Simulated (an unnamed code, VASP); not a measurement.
Two plane-wave programs on Si4C5

INCAR

```
SYSTEM = Si4C5
ALGO     = Normal         ! electronic algorithm
DIPOL    = 0.5 0.5 0.347
EDIFF    = 1E-6           ! SCF threshold, eV
ENCUT    = 520            ! plane-wave cutoff, eV
GGA      = PE             ! functional
IDIPOL   = 3            
ISIF     = 2              ! what is computed and relaxed
ISMEAR   = 0              ! smearing method
ISPIN    = 2              ! spin polarisation
LASPH    = .True.         ! aspherical terms in the spheres
LCHARG   = .False.        ! write CHGCAR
LDIPOL   = .True.       
LORBIT   = 11             ! projections on sites
LREAL    = .False.        ! projectors in reciprocal space
LWAVE    = .False.        ! write WAVECAR
MAGMOM   = 0 0 0 0 2 0 0 0 0 ! initial moments
NBANDS   = 32             ! bands
NELM     = 150            ! most SCF steps
PREC     = Accurate       ! precision mode
SIGMA    = 0.05           ! smearing width, eV
```

Contents of KPOINTS:

```
k-points
0
Gamma
  9 9 1
  0 0 0
```

File POSCAR:

```
Si4C5
1.0
    3.0920147208      0.0000000000      0.0000000000
   -1.5460073604      2.6777632971      0.0000000000
    0.0000000000      0.0000000000     25.2337106667
C Si
5 4
Direct
    0.3333333333      0.6666666667      0.1585181051
    0.6666666667      0.3333333333      0.2590546646
    0.3333333333      0.6666666667      0.3607902149
    0.6666666667      0.3333333333      0.4623551549
    0.6666666667      0.3333333333      0.5462419241
    0.6666666667      0.3333333333      0.1834768895
    0.3333333333      0.6666666667      0.2840134490
    0.6666666667      0.3333333333      0.3842867907
    0.3333333333      0.6666666667      0.4848161584
```

Input for the unnamed code:

```yaml
crystal:
  lattice:
    - [3.0920147208, 0.0, 0.0]
    - [-1.5460073604, 2.6777632971, 0.0]
    - [0.0, 0.0, 25.2337106667]
  atoms:
    - { symbol: C, position: [0.3333333333, 0.6666666667, 0.1585181051] }
    - { symbol: Si, position: [0.6666666667, 0.3333333333, 0.1834768895] }
    - { symbol: C, position: [0.6666666667, 0.3333333333, 0.2590546646] }
    - { symbol: Si, position: [0.3333333333, 0.6666666667, 0.284013449] }
    - { symbol: C, position: [0.3333333333, 0.6666666667, 0.3607902149] }
    - { symbol: Si, position: [0.6666666667, 0.3333333333, 0.3842867907] }
    - { symbol: C, position: [0.6666666667, 0.3333333333, 0.4623551549] }
    - { symbol: Si, position: [0.3333333333, 0.6666666667, 0.4848161584] }
    - { symbol: C, position: [0.6666666667, 0.3333333333, 0.5462419241], spin: 2.0 }
basis:
  ecutwfc: 420
kpoints:
  mp_grid: { grid: [9, 9, 1] }
hamiltonian:
  xc: pbe
  pseudopotentials: { kind: paw, paw: { folder: soft_1 } }
scf:
  occupations: { method: gaussian, width: 0.05 }
output:
  forces: true
  eigenvalues: true
  populations: true
  write_density: true
  write_potential: true
  elf: true
  volumetric_format: npy
magnetization:
  spin_polarized: true
efield:
  axis: 3
  dipole_correction: true
  ramp_width: 0.04
```

Alike in both runs: task single point; functional PBE; k mesh 9 × 9 × 1; occupations gaussian, width 0.05 eV; collinear spin.

```csv
,VASP,unnamed code
version,VASP 6.6.1,unnamed code
potentials or method,"VASP PAW PBE potentials, release 64 (C, Si)","scalar-relativistic, plane waves, PAW"
plane-wave cutoff (eV),520,420
valence electrons in the cell,36,36
```

```csv
,VASP,unnamed code,unnamed code less VASP
gap on the k mesh at the Fermi level (eV),none,none,-
rms of the force components (eV/Å),1.180,1.232,+0.0526
net moment per atom (μB),0.00,0.10,+0.098
size of the moment on the site where the two differ most (μB),0.00,0.38,+0.378
```

Site moments also hang on the region over which each program counts them. A gap of «none» marks a metal or a gap that the smearing closes. The unnamed code's warnings: xc potential rough in thin density.

Run times:

- unnamed code: 26 s of wall time on 1 thread of an Intel Xeon Platinum 8488C (Sapphire Rapids), started by `dft run input.yaml --threads 1 --pin off --max-ram 3072MiB --backend cpu --events-out ev --progress --plain --runs-dir out`.

Each time is that of a single run on a host shared with other jobs, which can slow it. A time includes anything else that the run computed. The unnamed code was a development build.
